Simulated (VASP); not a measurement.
# Mo (Im-3m) in VASP: single point with PBE

Aim: the single point of Mo with PBE.

Program: VASP 6.6.1. These are calculated values, not measurements. Logs are shortened: lines on timing, memory, paths and dates and some standing lists are left out, and cuts for length are marked.

### Step 1. The cell of the first run

It takes space group Im-3m (No. 229, cubic). The conventional cell has a = 3.096 Å, b = 3.096 Å, c = 3.096 Å, α = 90.00°, β = 90.00°, γ = 90.00°. Mo (site symmetry m-3m) has 14 Mo at 2.68 to 3.10 Å within 3.5 Å.

### Step 2. Single point, PBE (14.84 Å³/atom)

INCAR reads:

```
SYSTEM = Mo
ALGO = Normal
EDIFF = 1E-6
ENCUT = 500
GGA = PE
GGA_COMPAT = .False.
ISIF = 2
ISMEAR = 0
LASPH = .True.
LCHARG = .False.
LREAL = .False.
LWAVE = .False.
NBANDS = 13
NELM = 120
PREC = Accurate
SIGMA = 0.1
```

KPOINTS reads:

```
k-points
0
Gamma
  18 18 18
  0 0 0
```

POSCAR reads:

```
Mo
1.0
   -1.5480229829      1.5480229829      1.5480229829
    1.5480229829     -1.5480229829      1.5480229829
    1.5480229829      1.5480229829     -1.5480229829
Mo
1
Direct
    0.0000000000      0.0000000000      0.0000000000
```

Potentials or basis: VASP PAW PBE potentials, release 64 (Mo_sv).

Launch:

```console
> cat potpaw_PBE.64/Mo_sv/POTCAR > POTCAR
> mpirun -np 1 vasp_std > vasp.out
```

OUTCAR:

```text
SYSTEM = Mo
   EDIFF = 1E-6
   ENCUT = 500
   GGA = PE
   ISIF = 2
   ISMEAR = 0
   LASPH = .True.
   LREAL = .False.
   NELM = 120
   PREC = Accurate

 ion  position               nearest neighbor table
   1  0.000  0.000  0.000-

  LATTYP: Found a body centered cubic cell.
 ALAT       =     3.0960459658

  Lattice vectors:

 A1 = (  -1.5480229829,   1.5480229829,   1.5480229829)
 A2 = (   1.5480229829,  -1.5480229829,   1.5480229829)
 A3 = (   1.5480229829,   1.5480229829,  -1.5480229829)

Analysis of symmetry for initial positions (statically):
=====================================================================
 Subroutine PRICEL returns:
 Original cell was already a primitive cell.

 Routine SETGRP: Setting up the symmetry group for a
 body centered cubic supercell.

 Subroutine GETGRP returns: Found 48 space group operations
 (whereof 48 operations were pure point group operations)
 out of a pool of 48 trial point group operations.

The static configuration has the point symmetry O_h .

Analysis of symmetry for dynamics (positions and initial velocities):
=====================================================================
 Subroutine PRICEL returns:
 Original cell was already a primitive cell.

 Routine SETGRP: Setting up the symmetry group for a
 body centered cubic supercell.

 Subroutine GETGRP returns: Found 48 space group operations
 (whereof 48 operations were pure point group operations)
 out of a pool of 48 trial point group operations.

The dynamic configuration has the point symmetry O_h .

 Subroutine INISYM returns: Found 48 space group operations
 (whereof 48 operations are pure point group operations),
 and found     1 'primitive' translations

----------------------------------------------------------------------------------------

                                     Primitive cell

  volume of cell :      14.8386

  direct lattice vectors                    reciprocal lattice vectors
    -1.548022983  1.548022983  1.548022983     0.000000000  0.322992621  0.322992621
     1.548022983 -1.548022983  1.548022983     0.322992621  0.000000000  0.322992621
     1.548022983  1.548022983 -1.548022983     0.322992621  0.322992621  0.000000000

  length of vectors
     2.681254458  2.681254458  2.681254458     0.456780545  0.456780545  0.456780545

  position of ions in fractional coordinates (direct lattice)
     0.000000000  0.000000000  0.000000000

  ion indices of the primitive-cell ions
   primitive index   ion index
                 1           1

----------------------------------------------------------------------------------------

 KPOINTS: k-points

Automatic generation of k-mesh.
 Grid dimensions read from file:
 generate k-points for:   18   18   18

 Generating k-lattice:

  Cartesian coordinates                     Fractional coordinates (reciprocal lattice)
     0.000000000  0.017944034  0.017944034     0.055555556  0.000000000  0.000000000
     0.017944034  0.000000000  0.017944034     0.000000000  0.055555556  0.000000000
     0.017944034  0.017944034  0.000000000     0.000000000  0.000000000  0.055555556

  Length of vectors
     0.025376697  0.025376697  0.025376697

  Shift w.r.t. Gamma in fractional coordinates (k-lattice)
     0.000000000  0.000000000  0.000000000

 Subroutine IBZKPT returns following result:
 ===========================================

 Found    195 irreducible k-points:

 Following reciprocal coordinates:
            Coordinates               Weight
  0.000000  0.000000  0.000000      1.000000
  0.055556  0.000000  0.000000     12.000000
  0.111111  0.000000  0.000000     12.000000
  0.166667  0.000000  0.000000     12.000000
  0.222222  0.000000  0.000000     12.000000
  0.277778  0.000000  0.000000     12.000000
[... 16 lines left out ...]
  0.333333  0.111111  0.000000     48.000000
  0.388889  0.111111  0.000000     48.000000
 [... further k-points ...]
   k-points           NKPTS =    195   k-points in BZ     NKDIM =    195   number of bands    NBANDS=     13
   number of dos      NEDOS =    301   number of ions     NIONS =      1
   total plane-waves  NPLWV =   8000
   dimension x,y,z NGX =    20 NGY =   20 NGZ =   20
   dimension x,y,z NGXF=    40 NGYF=   40 NGZF=   40
   ions per type =               1
   NGX,Y,Z   is equivalent  to a cutoff of  12.40, 12.40, 12.40 a.u.
   NGXF,Y,Z  is equivalent  to a cutoff of  24.80, 24.80, 24.80 a.u.
 SYSTEM =  Mo
   PREC   = accura    normal or accurate (medium, high low for compatibility)
   ISTART =      0    job   : 0-new  1-cont  2-samecut
   ICHARG =      2    charge: 1-file 2-atom 10-const
   ISPIN  =      1    spin polarized calculation?
   LNONCOLLINEAR =      F non collinear calculations
   LSORBIT =      F    spin-orbit coupling
   LASPH  =      T    aspherical Exc in radial PAW
   ENCUT  =  500.0 eV  36.75 Ry    6.06 a.u.   4.89  4.89  4.89*2*pi/ulx,y,z
   NELM   =    120;   NELMIN=  2; NELMDL= -5     # of ELM steps
   EDIFF  = 0.1E-05   stopping-criterion for ELM
   LREAL  =      F    real-space projection
   EDIFFG = 0.1E-04   stopping-criterion for IOM
   NSW    =      0    number of steps for IOM
   IBRION =     -1    ionic relax: 0-MD 1-quasi-New 2-CG
   NFREE  =      0    steps in history (QN), initial steepest desc. (CG)
   ISIF   =      2    stress and relaxation
   ISYM   =      2    0-nonsym 1-usesym 2-fastsym
   POTIM  = 0.5000    time-step for ionic-motion
   TEBEG  =    0.0;   TEEND  =   0.0 temperature during run
   PSTRESS=    0.0 pullay stress
   NELECT =      14.0000    total number of electrons
   NUPDOWN=      -1.0000    fix difference up-down
   EMIN   =  10.00;   EMAX   =-10.00  energy-range for DOS
   EFERMI =   0.00;   METHOD = LEGACY
   ISMEAR =     0;   SIGMA  =   0.10  broadening in eV -4-tet -1-fermi 0-gaus
   EFERMI_NEDOS =   21; number of points for ismear=-14 and -15
   IALGO  =     38    algorithm
   IMIX   =      4    mixing-type and parameters
     AMIX     =   0.40;   BMIX     =  1.00
     AMIX_MAG =   1.60;   BMIX_MAG =  1.00
  volume/ion in A,a.u.               =      14.84       100.14
  Fermi-wavevector in a.u.,A,eV,Ry     =   1.605659  3.034256 35.077755  2.578142
  Thomas-Fermi vector in A             =   2.701971
   LORBIT       =      0    0 simple, 1 ext, 2 COOP (PROOUT), +10 PAW based schemes
   GGA     = PE    functional components
   LHFCALC =     F    Hartree Fock is set to
   AEXX    =    0.0000 exact exchange contribution
   IVDW    =     0    specifies the selected vdW correction
   LEPSILON=     F    determine dielectric tensor
   LRPA    =     F    only Hartree local field effects (RPA)
 non-spin polarized calculation
 Gauss-broadening in eV      SIGMA  =   0.10
  energy-cutoff  :      500.00
  volume of cell :       14.84
 maximum number of plane-waves:       394
   NGX =  9   NGY =  9   NGZ =  9

 number of electron      13.9999997 magnetization

 Free energy of the ion-electron system (eV)
  ---------------------------------------------------
  ext. energy  EPLUGINS =         0.00000000
  ---------------------------------------------------
  free energy    TOTEN  =       -10.87989699 eV

  energy without entropy =      -10.87790053  energy(sigma->0) =      -10.87889876

 E-fermi :  13.4834     XC(G=0): -13.6870

 val. band max:       13.4664190747   @ k =  -0.3889   0.4444   0.2778
 cond. band min:      13.5266564314   @ k =  -0.3333   0.3889   0.2778
 fundamental gap:      0.0602373568
 Fermi energy:        13.4834386095

 k-point     1 :       0.0000    0.0000    0.0000
  band No.  band energies     occupation
      1     -47.8457      2.00000
      2     -20.9808      2.00000
      3     -20.9808      2.00000
      4     -20.9808      2.00000
      5       6.0515      2.00000
      6      11.9807      2.00000
      7      11.9807      2.00000
      8      11.9807      2.00000
      9      15.2047      0.00000
     10      15.2047      0.00000
     11      28.3552      0.00000
     12      28.3552      0.00000
     13      28.3552      0.00000

 k-point     2 :       0.0556    0.0000    0.0000
  band No.  band energies     occupation
      1     -47.8361      2.00000
      2     -21.0344      2.00000
      3     -20.9971      2.00000
      4     -20.9812      2.00000
      5       6.1972      2.00000
      6      11.8963      2.00000
      7      11.9671      2.00000
      8      12.1184      2.00000
      9      15.0757      0.00000
     10      15.2061      0.00000
     11      28.4699      0.00000
     12      28.6012      0.00000
     13      28.6652      0.00000

 k-point     3 :       0.1111    0.0000    0.0000
  band No.  band energies     occupation
      1     -47.8085      2.00000
      2     -21.1873      2.00000
      3     -21.0440      2.00000
      4     -20.9826      2.00000
      5       6.6109      2.00000
      6      11.6624      2.00000
      7      11.9077      2.00000
      8      12.5257      2.00000
      9      14.7946      0.00000
     10      15.2162      0.00000
     11      28.7505      0.00000
     12      29.3178      0.00000
     13      29.4467      0.00000

 k-point     4 :       0.1667    0.0000    0.0000
  band No.  band energies     occupation
      1     -47.7658      2.00000
      2     -21.4171      2.00000
      3     -21.1150      2.00000
      4     -20.9847      2.00000
      5       7.2119      2.00000
      6      11.3271      2.00000
      7      11.7883      2.00000
      8      13.1854      1.99998
      9      14.5809      0.00000
     10      15.2500      0.00000
     11      28.9763      0.00000
     12      30.2696      0.00000
     13      30.4500      0.00000

 k-point     5 :       0.2222    0.0000    0.0000
  band No.  band energies     occupation
      1     -47.7131      2.00000
      2     -21.6922      2.00000
      3     -21.2010      2.00000
      4     -20.9873      2.00000
      5       7.8268      2.00000
      6      10.9475      2.00000
      7      11.7306      2.00000
      8      14.0666      0.00000
      9      14.5718      0.00000
     10      15.3227      0.00000
     11      28.7907      0.00000
     12      30.4902      0.00000
     13      31.9263      0.00000
[... 257 lines left out ...]
 k-point    22 :       0.2778    0.1111    0.0000
  band No.  band energies     occupation
      1     -47.5884      2.00000
      2     -22.2353      2.00000
      3     -21.4116      2.00000
      4     -21.0616      2.00000
      5       8.5897      2.00000
      6      10.3213      2.00000
      7      12.0761      2.00000
      8      14.6893      0.00000
      9      15.8958      0.00000
     10      17.1101      0.00000
     11      27.4662      0.00000
     12      28.6840      0.00000
     13      33.4579      0.00000

 k-point    23 :       0.3333    0.1111    0.0000
  band No.  band energies     occupation
      1     -47.5467      2.00000
      2     -22.4123      2.00000
      3     -21.4946      2.00000
      4     -21.0658      2.00000
      5       8.4132      2.00000
      6      10.1016      2.00000
      7      12.8835      2.00000
      8      14.9908      0.00000
      9      16.0865      0.00000
     10      18.3077      0.00000
     11      26.5917      0.00000
     12      27.4246      0.00000
     13      32.1422      0.00000

 k-point    24 :       0.3889    0.1111    0.0000
  band No.  band energies     occupation
      1     -47.5194      2.00000
      2     -22.5263      2.00000
      3     -21.5488      2.00000
      4     -21.0683      2.00000
      5       8.2502      2.00000
      6       9.9668      2.00000
      7      13.5441      0.39135
      8      15.1240      0.00000
      9      16.3681      0.00000
     10      19.2442      0.00000
     11      25.8556      0.00000
     12      26.5245      0.00000
     13      31.1724      0.00000

 [... further k-points ...]

------------------------ aborting loop because EDIFF is reached ----------------------------------------

  FORCE on cell =-STRESS in cart. coord.  units (eV):
  Direction    XX          YY          ZZ          XY          YZ          ZX
  --------------------------------------------------------------------------------------
  -------------------------------------------------------------------------------------
  Total        1.7630615      1.7630615      1.7630615      0.0000000      0.0000000      0.0000000
  in kB      190.3644463    190.3644463    190.3644463      0.0000000      0.0000000      0.0000000
  external PRESSURE =     190.3644463 kB  Pullay stress =       0.0000000 kB

 VOLUME and BASIS-vectors are now :
 -----------------------------------------------------------------------------
  energy-cutoff  :      500.00
  volume of cell :       14.84
      direct lattice vectors                 reciprocal lattice vectors
    -1.548022983  1.548022983  1.548022983     0.000000000  0.322992621  0.322992621
     1.548022983 -1.548022983  1.548022983     0.322992621  0.000000000  0.322992621
     1.548022983  1.548022983 -1.548022983     0.322992621  0.322992621  0.000000000

 POSITION                                       TOTAL-FORCE (eV/Angst)
 -----------------------------------------------------------------------------------
      0.00000      0.00000      0.00000         0.000000      0.000000     -0.000000
 -----------------------------------------------------------------------------------
    total drift:                                0.000000     -0.000000      0.000000

  FREE ENERGIE OF THE ION-ELECTRON SYSTEM (eV)
  ---------------------------------------------------
  free  energy   TOTEN  =       -10.8798969856 eV

  energy  without entropy=      -10.8779005294  energy(sigma->0) =      -10.87889876
```

It took 34 s on 1 thread of Intel Xeon 8481C, shared host; peak memory 0.15 GiB.

What came out:

| Property | Result |
| --- | --- |
| Free energy | -10.8799 eV |
| Pressure | 19.0 GPa |
| Band gap on the k mesh | zero (bands 7 and 8 overlap by 5.75 eV) |

Caveat: the cell stands under pressure.

The gap in the log of VASP goes by the Fermi energy; the results here count the filled bands.